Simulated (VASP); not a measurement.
# TiC3 (I4/mmm) in VASP: single point with PBE

Aim: the single point of TiC3 with PBE.

Program: VASP 6.6.1. These are calculated values, not measurements. Logs are shortened: lines on timing, memory, paths and dates and some standing lists are left out, and cuts for length are marked.

### 1 The cell of the first run

Symmetry: I4/mmm, No. 139, tetragonal system. The conventional cell has a = 3.277 Å, b = 3.277 Å, c = 6.947 Å, α = 90.00°, β = 90.00°, γ = 90.00°. Ti (site symmetry 4/mmm) has 14 C at 2.13 to 2.68 Å within 2.8 Å. Within 1.8 Å of C (site symmetry 4/mmm) lie 2 C at 1.35 Å. Within 1.8 Å of C (site symmetry 4mm) lie 1 C at 1.35 Å.

### 2 Single point, PBE

File INCAR:

```
ALGO = Normal ; EDIFF = 1E-6
ENCUT = 600 ; GGA = PE
GGA_COMPAT = F ; ISIF = 2
ISMEAR = 0 ; LASPH = T
LCHARG = T ; LELF = T
LREAL = F ; LVHAR = T
LWAVE = F ; NBANDS = 20
NELM = 120 ; PREC = Accurate
SIGMA = 0.2
```

File KPOINTS:

```
k-points
0
Gamma
  8 8 8
```

File POSCAR:

```
TiC3
1.0
   -1.6385720941      1.6385720941      3.4734994066
    1.6385720941     -1.6385720941      3.4734994066
    1.6385720941      1.6385720941     -3.4734994066
Ti C
1 3
Direct
    0.0000000000      0.0000000000      0.0000000000
    0.5000000000      0.5000000000      0.0000000000
    0.6937314199      0.6937314199      0.0000000000
    0.3062685801      0.3062685801      0.0000000000
```

Potentials or basis: VASP PAW PBE potentials, release 64 (Ti_sv, C).

Command:

```console
cat potpaw_PBE.64/Ti_sv/POTCAR potpaw_PBE.64/C/POTCAR > POTCAR
mpirun -np 1 vasp_std > vasp.out
```

OUTCAR:

```text
EDIFF = 1E-6
   ENCUT = 600
   GGA = PE
   ISIF = 2
   ISMEAR = 0
   LASPH = T
   LREAL = F
   NELM = 120
   PREC = Accurate

 ion  position               nearest neighbor table
   1  0.000  0.000  0.000-   3 2.13   4 2.13   2 2.32   2 2.32   2 2.32   2 2.32
   2  0.500  0.500  0.000-   3 1.35   4 1.35   1 2.32   1 2.32   1 2.32   1 2.32
   3  0.694  0.694  0.000-   2 1.35   1 2.13
   4  0.306  0.306  0.000-   2 1.35   1 2.13

  LATTYP: Found a body centered tetragonal cell.
 ALAT       =     3.2771441882
 C/A-ratio  =     2.1198331273

  Lattice vectors:

 A1 = (  -1.6385720941,   1.6385720941,   3.4734994066)
 A2 = (   1.6385720941,  -1.6385720941,   3.4734994066)
 A3 = (   1.6385720941,   1.6385720941,  -3.4734994066)

Analysis of symmetry for initial positions (statically):
=====================================================================
 Subroutine PRICEL returns:
 Original cell was already a primitive cell.

 Routine SETGRP: Setting up the symmetry group for a
 body centered tetragonal supercell.

 Subroutine GETGRP returns: Found 16 space group operations
 (whereof 16 operations were pure point group operations)
 out of a pool of 16 trial point group operations.

The static configuration has the point symmetry D_4h.

Analysis of symmetry for dynamics (positions and initial velocities):
=====================================================================
 Subroutine PRICEL returns:
 Original cell was already a primitive cell.

 Routine SETGRP: Setting up the symmetry group for a
 body centered tetragonal supercell.

 Subroutine GETGRP returns: Found 16 space group operations
 (whereof 16 operations were pure point group operations)
 out of a pool of 16 trial point group operations.

The dynamic configuration has the point symmetry D_4h.

 Subroutine INISYM returns: Found 16 space group operations
 (whereof 16 operations are pure point group operations),
 and found     1 'primitive' translations

----------------------------------------------------------------------------------------

                                     Primitive cell

  volume of cell :      37.3043

  direct lattice vectors                    reciprocal lattice vectors
[... 88 lines left out ...]
   LASPH  =      T    aspherical Exc in radial PAW
   ENCUT  =  600.0 eV  44.10 Ry    6.64 a.u.   8.34  8.34  8.34*2*pi/ulx,y,z
   NELM   =    120;   NELMIN=  2; NELMDL= -5     # of ELM steps
   EDIFF  = 0.1E-05   stopping-criterion for ELM
   LREAL  =      F    real-space projection
   EDIFFG = 0.1E-04   stopping-criterion for IOM
   NSW    =      0    number of steps for IOM
   IBRION =     -1    ionic relax: 0-MD 1-quasi-New 2-CG
   NFREE  =      0    steps in history (QN), initial steepest desc. (CG)
   ISIF   =      2    stress and relaxation
   ISYM   =      2    0-nonsym 1-usesym 2-fastsym
   POTIM  = 0.5000    time-step for ionic-motion
   TEBEG  =    0.0;   TEEND  =   0.0 temperature during run
   PSTRESS=    0.0 pullay stress
   NELECT =      24.0000    total number of electrons
   NUPDOWN=      -1.0000    fix difference up-down
   EMIN   =  10.00;   EMAX   =-10.00  energy-range for DOS
   EFERMI =   0.00;   METHOD = LEGACY
   ISMEAR =     0;   SIGMA  =   0.20  broadening in eV -4-tet -1-fermi 0-gaus
   EFERMI_NEDOS =   21; number of points for ismear=-14 and -15
   IALGO  =     38    algorithm
   IMIX   =      4    mixing-type and parameters
     AMIX     =   0.40;   BMIX     =  1.00
     AMIX_MAG =   1.60;   BMIX_MAG =  1.00
  volume/ion in A,a.u.               =       9.33        62.94
  Fermi-wavevector in a.u.,A,eV,Ry     =   1.413272  2.670697 27.175436  1.997338
  Thomas-Fermi vector in A             =   2.534935
   LORBIT       =      0    0 simple, 1 ext, 2 COOP (PROOUT), +10 PAW based schemes
   GGA     = PE    functional components
   LHFCALC =     F    Hartree Fock is set to
   AEXX    =    0.0000 exact exchange contribution
   IVDW    =     0    specifies the selected vdW correction
   LEPSILON=     F    determine dielectric tensor
   LRPA    =     F    only Hartree local field effects (RPA)
 non-spin polarized calculation
 Gauss-broadening in eV      SIGMA  =   0.20
  energy-cutoff  :      600.00
  volume of cell :       37.30
 maximum number of plane-waves:      1270
 NGX is ok and might be reduce to    36
   NGX = 17   NGY = 17   NGZ = 17

 number of electron      24.0000001 magnetization

 Free energy of the ion-electron system (eV)
  ---------------------------------------------------
  ext. energy  EPLUGINS =         0.00000000
  ---------------------------------------------------
  free energy    TOTEN  =       -31.98617839 eV

  energy without entropy =      -31.94960927  energy(sigma->0) =      -31.96789383

 E-fermi :   8.6570     XC(G=0): -12.0356

 val. band max:        8.6511333155   @ k =  -0.2500   0.1250   0.0000
 cond. band min:       8.6933956185   @ k =  -0.3750   0.5000   0.2500
 fundamental gap:      0.0422623030
 Fermi energy:         8.6570202041

 k-point     1 :       0.0000    0.0000    0.0000
  band No.  band energies     occupation
      1     -49.0881      2.00000
      2     -25.3902      2.00000
      3     -25.3902      2.00000
      4     -25.2298      2.00000
      5      -9.4636      2.00000
      6      -4.2700      2.00000
[... 541 lines left out ...]
     19      13.7779      0.00000
     20      17.6589      0.00000

 [... further k-points ...]

------------------------ aborting loop because EDIFF is reached ----------------------------------------

  FORCE on cell =-STRESS in cart. coord.  units (eV):
  Direction    XX          YY          ZZ          XY          YZ          ZX
  --------------------------------------------------------------------------------------
  -------------------------------------------------------------------------------------
  Total       -0.0985400     -0.0985400     -0.0211032      0.0000000      0.0000000      0.0000000
  in kB       -4.2321864     -4.2321864     -0.9063598      0.0000000      0.0000000      0.0000000
  external PRESSURE =      -3.1235776 kB  Pullay stress =       0.0000000 kB

 VOLUME and BASIS-vectors are now :
 -----------------------------------------------------------------------------
  energy-cutoff  :      600.00
  volume of cell :       37.30
      direct lattice vectors                 reciprocal lattice vectors
    -1.638572094  1.638572094  3.473499407     0.000000000  0.305143730  0.143947052
     1.638572094 -1.638572094  3.473499407     0.305143730  0.000000000  0.143947052
     1.638572094  1.638572094 -3.473499407     0.305143730  0.305143730  0.000000000

 POSITION                                       TOTAL-FORCE (eV/Angst)
 -----------------------------------------------------------------------------------
      0.00000      0.00000      0.00000        -0.000000     -0.000000      0.000000
      0.00000      0.00000      3.47350        -0.000000     -0.000000      0.000000
      0.00000      0.00000      4.81935        -0.000000     -0.000000      0.007517
      0.00000      0.00000      2.12765         0.000000      0.000000     -0.007517
 -----------------------------------------------------------------------------------
    total drift:                                0.000000     -0.000000     -0.000000

  FREE ENERGIE OF THE ION-ELECTRON SYSTEM (eV)
  ---------------------------------------------------
  free  energy   TOTEN  =       -31.9861783894 eV

  energy  without entropy=      -31.9496092696  energy(sigma->0) =      -31.96789383
```

OSZICAR:

```text
N       E                     dE             d eps       ncg     rms          rms(c)
DAV:   1     0.218529055600E+03    0.21853E+03   -0.13029E+04  2360   0.146E+03
DAV:   2    -0.190251819315E+02   -0.23755E+03   -0.22626E+03  2480   0.389E+02
DAV:   3    -0.390289267361E+02   -0.20004E+02   -0.19359E+02  3348   0.105E+02
DAV:   4    -0.398079691164E+02   -0.77904E+00   -0.77458E+00  3080   0.189E+01
DAV:   5    -0.398295086099E+02   -0.21539E-01   -0.21531E-01  3272   0.292E+00    0.171E+01
DAV:   6    -0.353183678047E+02    0.45111E+01   -0.74893E+01  3084   0.537E+01    0.151E+01
DAV:   7    -0.323944062440E+02    0.29240E+01   -0.38962E+01  2632   0.408E+01    0.674E+00
DAV:   8    -0.320050638837E+02    0.38934E+00   -0.32908E+00  2876   0.108E+01    0.266E+00
DAV:   9    -0.320043898982E+02    0.67399E-03   -0.49126E-01  3128   0.375E+00    0.121E+00
DAV:  10    -0.319859413255E+02    0.18449E-01   -0.98826E-02  3056   0.159E+00    0.283E-01
DAV:  11    -0.319861800569E+02   -0.23873E-03   -0.42177E-03  3088   0.378E-01    0.144E-01
DAV:  12    -0.319862447443E+02   -0.64687E-04   -0.14227E-03  2616   0.249E-01    0.656E-02
DAV:  13    -0.319861783979E+02    0.66346E-04   -0.41417E-04  2940   0.103E-01    0.886E-03
DAV:  14    -0.319861792518E+02   -0.85384E-06   -0.11878E-05  2764   0.253E-02    0.908E-03
DAV:  15    -0.319861783894E+02    0.86233E-06   -0.29144E-06  1576   0.833E-03
   1 F= -.31986178E+02 E0= -.31967894E+02  d E =-.365691E-01
```

stdout:

```text
POSCAR found type information on POSCAR TiC
 POSCAR found :  2 types and       4 ions
 scaLAPACK will be used
 LDA part: xc-table for (Slater+PW92), standard interpolation
 POSCAR, INCAR and KPOINTS ok, starting setup
 FFT: planning ... GRIDC
 FFT: planning ... GRID_SOFT
 FFT: planning ... GRID
 WAVECAR not read
 entering main loop
```

It took 93 s on 1 thread of Intel Xeon 8481C, shared host; peak memory 0.23 GiB.

Results:

| Quantity | Value |
| --- | --- |
| Free energy | -31.9862 eV |
| Pressure | -0.3 GPa |
| Largest force | 0.008 eV/Å |
| Band gap on the k mesh | zero (bands 12 and 13 overlap by 2.29 eV) |

Forces on the atoms (eV/Å):
```
Ti   0.000  0.000  0.000
C    0.000  0.000  0.000
C    0.000  0.000  0.008
C    0.000  0.000 -0.008
```

Levels at points of the mesh, in eV from the Fermi level:
| k point | band 8 | band 9 | band 10 | band 11 | band 12 | band 13 | band 14 | band 15 | band 16 | band 17 |
| --- | --- | --- | --- | --- | --- | --- | --- | --- | --- | --- |
| (0.00, 0.00, 0.00) | -4.37 | -4.37 | -3.73 | -3.73 | -1.94 | -1.57 | 0.48 | 1.48 | 2.96 | 2.96 |
| (0.50, 0.00, 0.00) | -6.95 | -6.22 | -5.24 | -0.63 | 0.06 | 0.14 | 0.18 | 1.16 | 2.85 | 4.03 |
| (0.50, 0.50, 0.00) | -6.60 | -6.26 | -5.88 | -4.16 | -0.78 | 1.15 | 1.46 | 1.63 | 2.43 | 2.97 |
| (0.50, 0.50, 0.50) | -5.88 | -5.87 | -4.27 | -1.95 | 0.57 | 0.60 | 0.60 | 0.76 | 2.27 | 2.27 |

The gap in the log of VASP goes by the Fermi energy; the results here count the filled bands.